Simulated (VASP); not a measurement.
Write the native input for VASP 6.6.1 that does the following.

```
Task                   : single point
Functional             : PBEsol
Potentials or basis    : VASP PAW PBE potentials, release 64 (Cu)
Cutoff                 : 520 eV
k mesh                 : 18 × 18 × 10
Occupations            : gaussian, width 0.1 eV
Spin                   : no spin polarisation
Dipole correction      : no
Further INCAR settings : ALGO = Normal; EDIFF = 1e-07; NBANDS = 18
```

The structure of Cu lies in POSCAR:

```
Cu
1.0
    2.5257595405      0.0000000000      0.0000000000
   -1.2628797703      2.1873719259      0.0000000000
    0.0000000000      0.0000000000      4.1251435747
Cu
2
Direct
    0.3333333333      0.6666666667      0.2500000000
    0.6666666667      0.3333333333      0.7500000000
```

This isn't the form of Cu at room conditions, which is fcc.

One way to write it, as run:

INCAR

```
SYSTEM = Cu
PREC = Accurate
ENCUT = 520
EDIFF = 1E-7
ISMEAR = 0
SIGMA = 0.1
LREAL = .FALSE.
LASPH = .TRUE.
NELM = 80
ALGO = Normal
ISIF = 2
LWAVE = .FALSE.
LCHARG = .FALSE.
GGA = PS
NBANDS = 18
```

KPOINTS

```
regular mesh
0
G
  18 18 10
  0 0 0
```

Potentials or basis: VASP PAW PBE potentials, release 64 (Cu).

Launch:

```bash
$ cat potpaw_PBE.64/Cu/POTCAR > POTCAR
$ mpirun -np 1 vasp_std > vasp.out
```

It gave:

The pressure is -0.3 GPa and the band gap on the k mesh is zero (bands 11 and 12 overlap by 6.10 eV).

Caveat: the PAW data sets were made with another functional, which shifts forces and pressure a little.

It took 74 s on 1 thread of Intel(R) Xeon(R) Platinum 8259CL CPU @ 2.50GHz (Skylake/Cascade Lake), with other jobs on the host, peak memory 0.19 GiB.
